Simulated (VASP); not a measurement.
Input of a VASP 6.6.1 run:

File INCAR:

```
SYSTEM = AcSi
PREC = Accurate ; ENCUT = 500
EDIFF = 1E-6 ; ISMEAR = 0
SIGMA = 0.05 ; LREAL = .False.
LASPH = .True. ; NELM = 200
ALGO = Normal ; ISIF = 2
LWAVE = .False. ; LCHARG = .True.
GGA = PE ; LELF = .True.
LVHAR = .True. ; NBANDS = 23
GGA_COMPAT = .False. ; LMAXMIX = 6
```

File KPOINTS:

```
Automatic mesh
0
Gamma
  8 8 8
  0 0 0
```

Contents of POSCAR:

```
AcSi
1.0
    2.3688841087     -5.8630514278      0.0000000000
    2.3688841087      5.8630514278      0.0000000000
    0.0000000000      0.0000000000      4.0971287311
Ac Si
2 2
Direct
    0.8583173106      0.1416826894      0.2500000000
    0.1416826894      0.8583173106      0.7500000000
    0.5643013471      0.4356986529      0.2500000000
    0.4356986529      0.5643013471      0.7500000000
```

Potentials or basis: VASP PAW PBE potentials, release 64 (Ac, Si).

Command:

```sh
$ cat potpaw_PBE.64/Ac/POTCAR potpaw_PBE.64/Si/POTCAR > POTCAR
$ mpirun -np 1 vasp_std > vasp.out
```

Problem. Estimate the band gap on the k mesh.

Solution. Zero (bands 15 and 16 overlap by 1.29 eV).

Problem. Estimate the pressure.

Solution. 0.0 GPa.

Forces on the atoms (eV/Å):
```
Ac   0.000  0.009  0.000
Ac   0.000 -0.009  0.000
Si   0.000 -0.007  0.000
Si   0.000  0.007  0.000
```

Caveat: spin-orbit coupling is left out, which moves the levels of the heavy elements.

Time and hardware: the PBE single point behind this (4 atoms in its input) took 11 min of wall time on one MPI rank of Intel Xeon 8259CL. The host was shared with other jobs.
